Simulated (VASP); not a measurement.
# Na4Sb3CF24 (a cell with a defect) in VASP: electric field gradients with PBE

Aim: the electric field gradients of Na4Sb3CF24 (a cell with a defect) with PBE.

Program: VASP 6.6.1. These are calculated values, not measurements. Logs are shortened: lines on timing, memory, paths and dates and some standing lists are left out, and cuts for length are marked.

## 1. The cell of the first run

The cell holds a defect, 32 atoms: a = 8.180 Å, b = 8.180 Å, c = 8.180 Å, α = 90.00°, β = 90.00°, γ = 90.00°.

## 2. Electric field gradients, PBE

INCAR

```
ALGO = Normal ; EDIFF = 1E-8
ENCUT = 520 ; GGA = PE
ISIF = 2 ; ISMEAR = -1
LASPH = T ; LCHARG = F
LEFG = T ; LREAL = Auto
LWAVE = F ; NBANDS = 130
NELECT = 216.0 ; NELM = 100
PREC = Accurate ; SIGMA = 0.01
```

KPOINTS

```
k-points
0
Gamma
  3 3 3
```

POSCAR

```
Na4Sb3CF24
1.0
    8.1800000000      0.0000000000      0.0000000000
    0.0000000000      8.1800000000      0.0000000000
    0.0000000000      0.0000000000      8.1800000000
Na C Sb F
4 1 3 24
Direct
    0.5000000000      0.5000000000      0.5000000000
    0.0000000000      0.5000000000      0.0000000000
    0.0000000000      0.0000000000      0.5000000000
    0.5000000000      0.0000000000      0.0000000000
    0.0000000000      0.0000000000      0.0000000000
    0.5000000000      0.0000000000      0.5000000000
    0.5000000000      0.5000000000      0.0000000000
    0.0000000000      0.5000000000      0.5000000000
    0.9500000000      0.0500000000      0.2250000000
    0.5500000000      0.9500000000      0.7250000000
    0.4500000000      0.4500000000      0.7750000000
    0.0500000000      0.5500000000      0.2750000000
    0.2250000000      0.9500000000      0.0500000000
    0.7250000000      0.5500000000      0.9500000000
    0.7750000000      0.4500000000      0.4500000000
    0.2750000000      0.0500000000      0.5500000000
    0.0500000000      0.2250000000      0.9500000000
    0.9500000000      0.7250000000      0.5500000000
    0.4500000000      0.7750000000      0.4500000000
    0.5500000000      0.2750000000      0.0500000000
    0.0500000000      0.9500000000      0.7750000000
    0.4500000000      0.0500000000      0.2750000000
    0.5500000000      0.5500000000      0.2250000000
    0.9500000000      0.4500000000      0.7250000000
    0.7750000000      0.0500000000      0.9500000000
    0.2750000000      0.4500000000      0.0500000000
    0.2250000000      0.5500000000      0.5500000000
    0.7250000000      0.9500000000      0.4500000000
    0.9500000000      0.7750000000      0.0500000000
    0.0500000000      0.2750000000      0.4500000000
    0.5500000000      0.2250000000      0.5500000000
    0.4500000000      0.7250000000      0.9500000000
```

Potentials or basis: VASP PAW PBE potentials, release 64 (Na_pv, C, Sb, F).

The run is started by

```sh
$ cat potpaw_PBE.64/Na_pv/POTCAR potpaw_PBE.64/C/POTCAR potpaw_PBE.64/Sb/POTCAR potpaw_PBE.64/F/POTCAR > POTCAR
$ mpirun -np 1 vasp_std > vasp.out
```

OUTCAR:

```text
EDIFF = 1E-8
   ENCUT = 520
   GGA = PE
   ISIF = 2
   ISMEAR = -1
   LASPH = T
   LREAL = Auto
   NELECT = 216.0
   NELM = 100
   PREC = Accurate

 ion  position               nearest neighbor table
   1  0.500  0.500  0.500-  11 2.32  23 2.32  19 2.32  15 2.32  27 2.32  31 2.32
   2  0.000  0.500  0.000-  12 2.32  24 2.32  17 2.32  14 2.32  26 2.32  29 2.32
   3  0.000  0.000  0.500-   9 2.32  21 2.32  18 2.32  16 2.32  28 2.32  30 2.32
   4  0.500  0.000  0.000-  10 2.32  22 2.32  20 2.32  13 2.32  25 2.32  32 2.32
   5  0.000  0.000  0.000-   9 1.93  13 1.93  17 1.93  21 1.93  25 1.93  29 1.93
   6  0.500  0.000  0.500-  10 1.93  16 1.93  19 1.93  22 1.93  28 1.93  31 1.93
   7  0.500  0.500  0.000-  11 1.93  14 1.93  20 1.93  23 1.93  26 1.93  32 1.93
   8  0.000  0.500  0.500-  12 1.93  15 1.93  18 1.93  24 1.93  27 1.93  30 1.93
   9  0.950  0.050  0.225-   5 1.93   3 2.32
  10  0.550  0.950  0.725-   6 1.93   4 2.32
  11  0.450  0.450  0.775-   7 1.93   1 2.32
  12  0.050  0.550  0.275-   8 1.93   2 2.32
  13  0.225  0.950  0.050-   5 1.93   4 2.32
  14  0.725  0.550  0.950-   7 1.93   2 2.32
[... 16 lines left out ...]
  31  0.550  0.225  0.550-   6 1.93   1 2.32
  32  0.450  0.725  0.950-   7 1.93   4 2.32

  LATTYP: Found a simple cubic cell.
 ALAT       =     8.1800000000

  Lattice vectors:

 A1 = (   8.1800000000,   0.0000000000,   0.0000000000)
 A2 = (   0.0000000000,   8.1800000000,   0.0000000000)
 A3 = (   0.0000000000,   0.0000000000,   8.1800000000)

Analysis of symmetry for initial positions (statically):
=====================================================================
 Subroutine PRICEL returns:
 Original cell was already a primitive cell.

 Routine SETGRP: Setting up the symmetry group for a
 simple cubic supercell.

 Subroutine GETGRP returns: Found  6 space group operations
 (whereof  6 operations were pure point group operations)
 out of a pool of 48 trial point group operations.

The static configuration has the point symmetry S_6 .

Analysis of symmetry for dynamics (positions and initial velocities):
=====================================================================
 Subroutine PRICEL returns:
 Original cell was already a primitive cell.

 Routine SETGRP: Setting up the symmetry group for a
 simple cubic supercell.

 Subroutine GETGRP returns: Found  6 space group operations
 (whereof  6 operations were pure point group operations)
 out of a pool of 48 trial point group operations.

The dynamic configuration has the point symmetry S_6 .

 Subroutine INISYM returns: Found  6 space group operations
 (whereof  6 operations are pure point group operations),
 and found     1 'primitive' translations

----------------------------------------------------------------------------------------

                                     Primitive cell

  volume of cell :     547.3434

  direct lattice vectors                    reciprocal lattice vectors
     8.180000000  0.000000000  0.000000000     0.122249389  0.000000000  0.000000000
     0.000000000  8.180000000  0.000000000     0.000000000  0.122249389  0.000000000
     0.000000000  0.000000000  8.180000000     0.000000000  0.000000000  0.122249389

  length of vectors
     8.180000000  8.180000000  8.180000000     0.122249389  0.122249389  0.122249389

  position of ions in fractional coordinates (direct lattice)
     0.500000000  0.500000000  0.500000000
     0.000000000  0.500000000  0.000000000
     0.000000000  0.000000000  0.500000000
     0.500000000  0.000000000  0.000000000
     0.000000000  0.000000000  0.000000000
     0.500000000  0.000000000  0.500000000
[... 24 lines left out ...]
     0.550000000  0.225000000  0.550000000
     0.450000000  0.725000000  0.950000000

  ion indices of the primitive-cell ions
   primitive index   ion index
                 1           1
[... 86 lines left out ...]
   EDIFFG = 0.1E-06   stopping-criterion for IOM
   NSW    =      0    number of steps for IOM
   IBRION =     -1    ionic relax: 0-MD 1-quasi-New 2-CG
   NFREE  =      0    steps in history (QN), initial steepest desc. (CG)
   ISIF   =      2    stress and relaxation
   ISYM   =      2    0-nonsym 1-usesym 2-fastsym
   POTIM  = 0.5000    time-step for ionic-motion
   TEBEG  =    0.0;   TEEND  =   0.0 temperature during run
   PSTRESS=    0.0 pullay stress
   NELECT =     216.0000    total number of electrons
   NUPDOWN=      -1.0000    fix difference up-down
   EMIN   =  10.00;   EMAX   =-10.00  energy-range for DOS
   EFERMI =   0.00;   METHOD = LEGACY
   ISMEAR =    -1;   SIGMA  =   0.01  broadening in eV -4-tet -1-fermi 0-gaus
   EFERMI_NEDOS =   21; number of points for ismear=-14 and -15
   IALGO  =     38    algorithm
   IMIX   =      4    mixing-type and parameters
     AMIX     =   0.40;   BMIX     =  1.00
     AMIX_MAG =   1.60;   BMIX_MAG =  1.00
  volume/ion in A,a.u.               =      17.10       115.43
  Fermi-wavevector in a.u.,A,eV,Ry     =   1.200806  2.269194 19.618711  1.441935
  Thomas-Fermi vector in A             =   2.336632
   LORBIT       =      0    0 simple, 1 ext, 2 COOP (PROOUT), +10 PAW based schemes
   GGA     = PE    functional components
   LHFCALC =     F    Hartree Fock is set to
   AEXX    =    0.0000 exact exchange contribution
   IVDW    =     0    specifies the selected vdW correction
   LEPSILON=     F    determine dielectric tensor
   LRPA    =     F    only Hartree local field effects (RPA)
 non-spin polarized calculation
  energy-cutoff  :      520.00
  volume of cell :      547.34
 maximum number of plane-waves:     14776
 NGX is ok and might be reduce to    64
   NGX = 31   NGY = 31   NGZ = 31

 number of electron     215.9999816 magnetization

 Free energy of the ion-electron system (eV)
  ---------------------------------------------------
  ext. energy  EPLUGINS =         0.00000000
  ---------------------------------------------------
  free energy    TOTEN  =      -137.21496633 eV

  energy without entropy =     -137.21496633  energy(sigma->0) =     -137.21496633

 E-fermi :  -1.9173     XC(G=0):  -7.7132

 val. band max:       -2.2071492400   @ k =  -0.3333   0.3333   0.3333
 cond. band min:      -0.9943821411   @ k =   0.0000   0.0000   0.0000
 fundamental gap:      1.2127670989
 Fermi energy:        -1.9173155376

 k-point     1 :       0.0000    0.0000    0.0000
  band No.  band energies     occupation
      1     -25.3109      2.00000
      2     -25.2174      2.00000
      3     -25.2174      2.00000
      4     -24.7004      2.00000
      5     -24.7004      2.00000
      6     -24.5307      2.00000
[... 727 lines left out ...]
    119       5.5756      0.00000
    120       6.0169      0.00000
 [bands above 120 left out]

------------------------ aborting loop because EDIFF is reached ----------------------------------------

  FORCE on cell =-STRESS in cart. coord.  units (eV):
  Direction    XX          YY          ZZ          XY          YZ          ZX
  --------------------------------------------------------------------------------------
  -------------------------------------------------------------------------------------
  Total       -6.2513728     -6.2513728     -6.2513728      0.6908274      0.6908274      0.6908274
  in kB      -18.2989456    -18.2989456    -18.2989456      2.0221819      2.0221819      2.0221819
  external PRESSURE =     -18.2989456 kB  Pullay stress =       0.0000000 kB

 VOLUME and BASIS-vectors are now :
 -----------------------------------------------------------------------------
  energy-cutoff  :      520.00
  volume of cell :      547.34
      direct lattice vectors                 reciprocal lattice vectors
     8.180000000  0.000000000  0.000000000     0.122249389  0.000000000  0.000000000
     0.000000000  8.180000000  0.000000000     0.000000000  0.122249389  0.000000000
     0.000000000  0.000000000  8.180000000     0.000000000  0.000000000  0.122249389

 POSITION                                       TOTAL-FORCE (eV/Angst)
 -----------------------------------------------------------------------------------
      4.09000      4.09000      4.09000         0.000000     -0.000000      0.000000
      0.00000      4.09000      0.00000         0.000000     -0.000000      0.000000
      0.00000      0.00000      4.09000         0.000000     -0.000000      0.000000
      4.09000      0.00000      0.00000         0.000000     -0.000000      0.000000
      0.00000      0.00000      0.00000         0.000000     -0.000000      0.000000
      4.09000      0.00000      4.09000         0.000000     -0.000000      0.000000
[... 24 lines left out ...]
      4.49900      1.84050      4.49900         0.004298     -0.205453     -0.319065
      3.68100      5.93050      7.77100         0.039523     -0.509972      0.315082
 -----------------------------------------------------------------------------------
    total drift:                               -0.000000      0.000000      0.000000

  FREE ENERGIE OF THE ION-ELECTRON SYSTEM (eV)
  ---------------------------------------------------
  free  energy   TOTEN  =      -137.2149663283 eV

  energy  without entropy=     -137.2149663283  energy(sigma->0) =     -137.21496633

 Electric field gradients (V/A^2)
---------------------------------------------------------------------
 ion       V_xx      V_yy      V_zz      V_xy      V_xz      V_yz
---------------------------------------------------------------------
   1       0.000     0.000     0.000     6.905     6.905     6.905
   2       2.656    -5.332     2.676     6.091    -6.660    -6.051
   3       2.676     2.656    -5.332    -6.660    -6.051     6.091
   4      -5.332     2.676     2.656    -6.051     6.091    -6.660
   5      -0.000    -0.000     0.000    -0.119    -0.119    -0.119
   6      -4.566     9.562    -4.996    15.696   -10.392    -7.261
[... 24 lines left out ...]
  31     -75.662   145.044   -69.382    41.173    15.232    52.454
  32     -82.044   151.870   -69.826   -44.232    15.687   -54.908
---------------------------------------------------------------------

 Electric field gradients after diagonalization (V/A^2)
 (convention: |V_zz| > |V_xx| > |V_yy|)
----------------------------------------------------------------------
 ion       V_xx      V_yy      V_zz     asymmetry (V_yy - V_xx)/ V_zz
----------------------------------------------------------------------
   1      -6.905    -6.905    13.809       0.000
   2      -9.292    -3.993    13.285       0.399
   3      -9.292    -3.993    13.285       0.399
   4      -9.292    -3.993    13.285       0.399
   5       0.119     0.119    -0.238       0.000
   6     -17.361    -7.119    24.481       0.418
[... 24 lines left out ...]
  31     -88.090   -76.980   165.070       0.067
  32     -93.076   -80.173   173.249       0.074
----------------------------------------------------------------------

           NMR quadrupolar parameters

 Cq : quadrupolar parameter    Cq=e*Q*V_zz/h
 eta: asymmetry parameters     (V_yy - V_xx)/ V_zz
 Q  : nuclear electric quadrupole moment in mb (millibarn)
----------------------------------------------------------------------
 ion       Cq(MHz)       eta       Q (mb)
----------------------------------------------------------------------
   1       0.033       0.000       1.000
   2       0.032       0.399       1.000
   3       0.032       0.399       1.000
   4       0.032       0.399       1.000
   5      -0.001       0.000       1.000
   6       0.059       0.418       1.000
[... 24 lines left out ...]
  31       0.399       0.067       1.000
  32       0.419       0.074       1.000
----------------------------------------------------------------------
```

Run time: 9.8 min. Hardware: 1 thread of Intel Xeon Platinum 8375C at 2.90GHz (Ice Lake), shared host; peak memory 0.72 GiB.

Results:

```yaml
Free_energy: -137.2150 eV
Largest_force: 2.954 eV/Å
```

Forces in eV/Å, atoms in the order of the input:
```
Na   0.000  0.000  0.000
Na   0.000  0.000  0.000
Na   0.000  0.000  0.000
Na   0.000  0.000  0.000
C    0.000  0.000  0.000
Sb   0.000  0.000  0.000
Sb   0.000  0.000  0.000
Sb   0.000  0.000  0.000
F    0.790 -0.528 -2.797
F   -0.365 -0.009 -0.510
F    0.319 -0.004  0.205
F   -0.315 -0.040  0.510
F   -2.797  0.790 -0.528
F   -0.510 -0.365 -0.009
F    0.205  0.319 -0.004
F    0.510 -0.315 -0.040
F   -0.528 -2.797  0.790
F   -0.009 -0.510 -0.365
F   -0.004  0.205  0.319
F   -0.040  0.510 -0.315
F   -0.790  0.528  2.797
F    0.365  0.009  0.510
F   -0.319  0.004 -0.205
F    0.315  0.040 -0.510
F    2.797 -0.790  0.528
F    0.510  0.365  0.009
F   -0.205 -0.319  0.004
F   -0.510  0.315  0.040
F    0.528  2.797 -0.790
F    0.009  0.510  0.365
F    0.004 -0.205 -0.319
F    0.040 -0.510  0.315
```

Electric field gradients, principal values (V/Å²):
```
atom     least    middle  greatest (by size)
1 Na    -6.905    -6.905              13.809
2 Na    -3.993    -9.292              13.285
3 Na    -3.993    -9.292              13.285
4 Na    -3.993    -9.292              13.285
 5 C     0.119     0.119              -0.238
6 Sb    -7.119   -17.361              24.481
7 Sb    -7.119   -17.361              24.481
8 Sb    -7.119   -17.361              24.481
 9 F  -137.201  -150.904             288.105
10 F   -80.988   -92.205             173.194
11 F   -76.980   -88.090             165.070
12 F   -80.173   -93.076             173.249
13 F  -137.201  -150.904             288.105
14 F   -80.988   -92.205             173.194
15 F   -76.980   -88.090             165.070
16 F   -80.173   -93.076             173.249
17 F  -137.201  -150.904             288.105
18 F   -80.988   -92.205             173.194
19 F   -76.980   -88.090             165.070
20 F   -80.173   -93.076             173.249
21 F  -137.201  -150.904             288.105
22 F   -80.988   -92.205             173.194
23 F   -76.980   -88.090             165.070
24 F   -80.173   -93.076             173.249
25 F  -137.201  -150.904             288.105
26 F   -80.988   -92.205             173.194
27 F   -76.980   -88.090             165.070
28 F   -80.173   -93.076             173.249
29 F  -137.201  -150.904             288.105
30 F   -80.988   -92.205             173.194
31 F   -76.980   -88.090             165.070
32 F   -80.173   -93.076             173.249
```

Caveat: the cell carries a net charge on a neutralising background, which shifts energy and pressure; the cell is charged against a uniform background, so pressure and absolute levels hang on convention; without QUAD_EFG the Cq values of the log hold for a quadrupole moment of 1 mb, not for the nuclei; spin-orbit coupling is left out, which moves the levels of the heavy elements.
